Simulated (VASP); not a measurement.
Wanted: the native input for a VASP 6.6.1 run.

| Quantity | Value |
| --- | --- |
| Task | single point |
| Functional | LDA |
| Potentials or basis | VASP PAW LDA potentials, release 64 (I, Se, Na_pv) |
| Cutoff | 500 eV |
| k mesh | 4 × 4 × 4 |
| Occupations | gaussian, width 0.05 eV |
| Spin | no spin polarisation |
| Dipole correction | no |
| Further INCAR settings | ALGO = Normal; EDIFF = 1e-06; NBANDS = 25 |

The structure of Na3SeI lies in POSCAR:

```
Na3SeI
1.0
    5.9440833016      0.0000000000      0.0000000000
    0.0000000000      5.9440833016      0.0000000000
    0.0000000000      0.0000000000      5.9440833016
I Se Na
1 1 3
Direct
    0.0000000000      0.0000000000      0.0000000000
    0.5000000000      0.5000000000      0.5000000000
    0.5000000000      0.5000000000      0.0000000000
    0.5000000000      0.0000000000      0.5000000000
    0.0000000000      0.5000000000      0.5000000000
```

The input as run:

INCAR

```
  PREC = Accurate
  ENCUT = 500
  EDIFF = 1E-6
  ISMEAR = 0
  SIGMA = 0.05
  LREAL = False
  LASPH = True
  NELM = 120
  ALGO = Normal
  ISIF = 2
  LWAVE = False
  LCHARG = True
  LELF = True
  LVHAR = True
  NBANDS = 25
  GGA_COMPAT = False
```

KPOINTS

```
Automatic mesh
0
Gamma
  4 4 4
```

Potentials or basis: VASP PAW LDA potentials, release 64 (I, Se, Na_pv).

The run is started by

```sh
$ cat potpaw_LDA.64/I/POTCAR potpaw_LDA.64/Se/POTCAR potpaw_LDA.64/Na_pv/POTCAR > POTCAR
$ mpirun -np 1 vasp_std > vasp.out
```

It gave:

```yaml
Pressure: -3.3 GPa
Band_gap_on_the_k_mesh: 1.78 eV
```

Caveat: the cell stands under tension; spin-orbit coupling is left out, which moves the levels of the heavy elements.

Run time: 48 s on 1 thread of Intel Xeon 8481C (shared host), peak memory 0.27 GiB.
